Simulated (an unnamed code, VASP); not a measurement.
**SrNb: VASP beside the unnamed code**

```
Sr Nb
1.0
    -2.64486    2.64486    3.73844
     2.64486   -2.64486    3.73844
     2.64486    2.64486   -3.73844
Sr Nb
2 2
Cartesian
  2.6449 0.0000 1.8692
  0.0000 0.0000 3.7384
  0.0000 2.6449 1.8692
  0.0000 0.0000 0.0000
```

Change from the starting cell: species swapped into the LiAg type (I4_1/amd, No. 141).

Alike in both runs: functional PBE; k mesh 10 × 10 × 10; occupations gaussian, width 0.1 eV; no spin polarisation.

The unnamed code relaxed the structure, and its values are those at the end. VASP's run is a single point on that final structure, the one shown.

|  | VASP | unnamed code |
| --- | --- | --- |
| version | VASP 6.6.1 | unnamed code |
| potentials or method | VASP PAW PBE potentials, release 64 (Sr_sv, Nb_sv) | scalar-relativistic, plane waves, PAW |
| plane-wave cutoff (eV) | 520 | 420 |
| valence electrons in the cell | 46 | 46 |

```csv
,VASP,unnamed code,unnamed code less VASP
gap on the k mesh at the Fermi level (eV),none,none,-
pressure (GPa),0.1,0.0,-0.13
```

A gap of «none» marks a metal or a gap that the smearing closes.

Cost of the runs:

- unnamed code: 154 s of wall time on 1 thread of an Arm Neoverse N1, started by `dft run input.yaml --threads 1 --pin off --max-ram 2560MiB --backend cpu --events-out ev --progress --plain --runs-dir out`.

Each run was timed once on a host shared with other jobs, which can slow it. The unnamed code's time covers its whole relaxation, of 5 steps. The unnamed code was a development build.
